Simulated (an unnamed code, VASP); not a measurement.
## Two plane-wave programs on SnO2

```xyz
6
Lattice="4.7223 0.0000 0.0000 0.0000 4.7223 0.0000 0.0000 0.0000 3.1905" Properties=species:S:1:pos:R:3 pbc="T T T"
Sn    0.0000    0.0000    0.0000
Sn    2.3611    2.3611    1.5952
O     1.4453    1.4453    0.0000
O     0.9158    3.8065    1.5952
O     3.2769    3.2769    0.0000
O     3.8065    0.9158    1.5952
```

Alike in both runs: functional LDA; k mesh 8 × 8 × 12; no spin polarisation.

The unnamed code relaxed the structure, and its values are those at the end. VASP's run is a single point on that final structure, the one shown.

```csv
,VASP,unnamed code
version,VASP 6.6.1,unnamed code
potentials or method,"VASP PAW LDA potentials, release 64 (Sn_d, O)","scalar-relativistic, plane waves, PAW"
plane-wave cutoff (eV),520,420
occupations,"gaussian, width 0.01 eV",fixed
valence electrons in the cell,52,52
```

The unnamed code gave:

| Quantity | Value |
| --- | --- |
| gap on the k mesh at the Fermi level (eV) | 1.16 |
| least direct gap on the mesh (eV) | 1.16 |
| pressure (GPa) | 0.0 |
| rms of the force components (eV/Å) | 0.000 |

Question: Which values does VASP return?

Answer: gap on the k mesh at the Fermi level (eV): 1.20; least direct gap on the mesh (eV): 1.20; pressure (GPa): 1.1; rms of the force components (eV/Å): 0.010.

LDA's correlation is that of Perdew and Zunger in VASP and of Perdew and Wang (1992) in the unnamed code.

Time and hardware:

- unnamed code: 28 s of wall time on 8 threads of an Arm Neoverse N1, started by `dft run input.yaml --threads 8 --pin off --max-ram 20480MiB --backend cpu --events-out ev --progress --plain --runs-dir out`.

Each run was timed once on a host shared with other jobs, which can slow it. The unnamed code's time covers its whole relaxation, of 8 steps. The unnamed code was a development build. These times show the scale of the cost.
